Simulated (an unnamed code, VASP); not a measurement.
TiCo2 in VASP and in the unnamed code

```
CELL_PARAMETERS angstrom
0.00000 3.27632 3.27632
3.27632 0.00000 3.27632
3.27632 3.27632 0.00000
ATOMIC_POSITIONS crystal
Ti 0.50000 0.50000 0.50000
Ti 0.75000 0.75000 0.75000
Co 0.12500 0.12500 0.12500
Co 0.62500 0.12500 0.12500
Co 0.12500 0.12500 0.62500
Co 0.12500 0.62500 0.12500
```

Alike in both runs: task single point; functional PBEsol; k mesh 10 × 10 × 10; occupations gaussian, width 0.1 eV; no spin polarisation.

|  | VASP | unnamed code |
| --- | --- | --- |
| version | VASP 6.6.1 | unnamed code |
| potentials or method | VASP PAW PBE potentials, release 64 (Ti_sv, Co) | scalar-relativistic, plane waves, PAW |
| plane-wave cutoff (eV) | 550 | 420 |
| valence electrons in the cell | 60 | 92 |

VASP gave:

* gap on the k mesh at the Fermi level (eV): none
* pressure (GPa): -0.7

Task: What did the unnamed code give for the same quantities?

Result: gap on the k mesh at the Fermi level (eV): none; pressure (GPa): 0.0.

VASP's potentials were made for PBE, not for PBEsol. A gap of «none» marks a metal or a gap that the smearing closes. VASP's potentials hold 60 valence electrons a cell and the unnamed code's 92, so a difference there can come from the potentials and not from the codes.

Cost of the runs:

- unnamed code: 6.8 s of wall time on 1 thread of an Intel Xeon Platinum 8488C (Sapphire Rapids), started by `dft run input.yaml --threads 1 --pin off --max-ram 2560MiB --backend cpu --events-out ev --progress --plain --runs-dir out`.

Each time is that of a single run on a host shared with other jobs, which can slow it. A time includes anything else that the run computed. The unnamed code was a development build. These times show the scale of the cost.
